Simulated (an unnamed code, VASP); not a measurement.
**Two plane-wave programs on Zr2PdN4**

Contents of INCAR:

```
PREC = Accurate ; ENCUT = 600
EDIFF = 1E-6 ; ISMEAR = 0
SIGMA = 0.1 ; LREAL = False
LASPH = True ; NELM = 80
ALGO = Normal ; ISIF = 3
LWAVE = False ; LCHARG = False
GGA = PE ; IBRION = 2
NSW = 90 ; EDIFFG = -0.04
```

Contents of KPOINTS:

```
Automatic mesh
0
Gamma
  8 8 8
```

Contents of POSCAR:

```
Zr2PdN4
1.0
   -1.7622095029      1.7622095029      5.7472708633
    1.7622095029     -1.7622095029      5.7472708633
    1.7622095029      1.7622095029     -5.7472708633
Zr Pd N
2 1 4
Direct
    0.3537700000      0.3537700000      0.0000000000
    0.6462300000      0.6462300000      0.0000000000
    0.0000000000      0.0000000000      0.0000000000
    0.5000000000      0.0000000000      0.5000000000
    0.0000000000      0.5000000000      0.5000000000
    0.1533100000      0.1533100000      0.0000000000
    0.8466900000      0.8466900000      0.0000000000
```

Input for the unnamed code:

```yaml
crystal:
  lattice:
    - [-1.7622095029, 1.7622095029, 5.7472708633]
    - [1.7622095029, -1.7622095029, 5.7472708633]
    - [1.7622095029, 1.7622095029, -5.7472708633]
  atoms:
    - { symbol: Zr, position: [0.35377, 0.35377, 0.0] }
    - { symbol: Zr, position: [0.64623, 0.64623, 0.0] }
    - { symbol: Pd, position: [0.0, 0.0, 0.0] }
    - { symbol: "N", position: [0.5, 0.0, 0.5] }
    - { symbol: "N", position: [0.0, 0.5, 0.5] }
    - { symbol: "N", position: [0.15331, 0.15331, 0.0] }
    - { symbol: "N", position: [0.84669, 0.84669, 0.0] }
basis:
  ecutwfc: 420
kpoints:
  mp_grid: { grid: [8, 8, 8] }
hamiltonian:
  xc: pbe
scf:
  occupations: { method: gaussian, width: 0.1 }
  lower_state_search: "off"
output:
  forces: true
  stress: true
  eigenvalues: true
relax:
  adjacent_minimum: "off"
  f_tol: 0.04
  max_steps: 70
  cell: { stress_tol: 0.4 }
```

Alike in both runs: task relaxation of cell and atoms; functional PBE; k mesh 8 × 8 × 8; occupations gaussian, width 0.1 eV; no spin polarisation.

```csv
,VASP,unnamed code
version,VASP 6.6.1,unnamed code
potentials or method,"VASP PAW PBE potentials, release 64 (Zr_sv, Pd, N), cutoff 600 eV","scalar-relativistic, plane waves, PAW"
valence electrons in the cell,54,62
```

|  | VASP | unnamed code | unnamed code less VASP |
| --- | --- | --- | --- |
| gap on the k mesh at the Fermi level, each at its own relaxed structure (eV) | none | none | - |
| relaxed volume (Å³/atom) | 11.93 | 11.94 | +0.004 |
| relaxed length of the cell vector where the two differ most in proportion (Å) | 6.196 | 6.196 | +0.0003 |

A gap of «none» marks a metal or a gap that the smearing closes. VASP's potentials hold 54 valence electrons a cell and the unnamed code's 62, so a difference there can come from the potentials and not from the codes.

Noted on VASP's run: the volume moved by over 15 %.

Run times:

|  | unnamed code | VASP |
| --- | --- | --- |
| wall time | 89 s | not given |
| run on | 1 thread | 1 core |
| processor | Arm Neoverse V2 | AMD EPYC 9R45 (Zen 5) |
| launch command | `dft run input.yaml --threads 1 --pin off --max-ram 2560MiB --backend cpu --events-out ev --progress --plain --runs-dir out` | `mpirun -np 1 vasp_std > vasp.out` |

Each run was timed once on a shared host, so it is rough. The unnamed code's time covers its whole relaxation, of 11 steps. The unnamed code was a development build.
